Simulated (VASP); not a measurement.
A run of VASP 6.6.1 is set up as follows.

File INCAR:

```
ALGO     = Normal         # electronic algorithm
EDIFF    = 1E-7           # SCF threshold, eV
ENCUT    = 520            # plane-wave cutoff, eV
GGA      = PE             # functional
ISIF     = 2              # what is computed and relaxed
ISMEAR   = 0              # smearing method
LASPH    = True           # aspherical terms in the spheres
LCHARG   = False          # write CHGCAR
LREAL    = False          # projectors in reciprocal space
LWAVE    = False          # write WAVECAR
NBANDS   = 15             # bands
NELM     = 100            # most SCF steps
PREC     = Accurate       # precision mode
SIGMA    = 0.05           # smearing width, eV
```

The input KPOINTS:

```
k-points
0
Gamma
  8 8 8
```

POSCAR

```
AcP
1.0
    2.2273030148      1.2859339951      3.6371167286
   -2.2273030148      1.2859339951      3.6371167286
    0.0000000000     -2.5718679904      3.6371167285
Ac P
1 1
Direct
    0.5000000000      0.5000000000      0.5000000000
    0.0000000000      0.0000000000      0.0000000000
```

Potentials or basis: VASP PAW PBE potentials, release 64 (Ac, P).

The run is started by

```sh
$ cat potpaw_PBE.64/Ac/POTCAR potpaw_PBE.64/P/POTCAR > POTCAR
$ mpirun -np 1 vasp_std > vasp.out
```

Problem. What does it give for the band gap on the k mesh?

Solution. 0.08 eV (least direct gap 0.20 eV).

Problem. What does it give for the pressure?

Solution. -0.2 GPa.

Caveat: spin-orbit coupling is left out, which moves the levels of the heavy elements. A k mesh can miss the band edges.

Timing: the PBE single point behind this (2 atoms in its input) took 34 s of wall time on one MPI rank of Intel Xeon Platinum 8488C (Sapphire Rapids). The host was shared, so the time is rough.
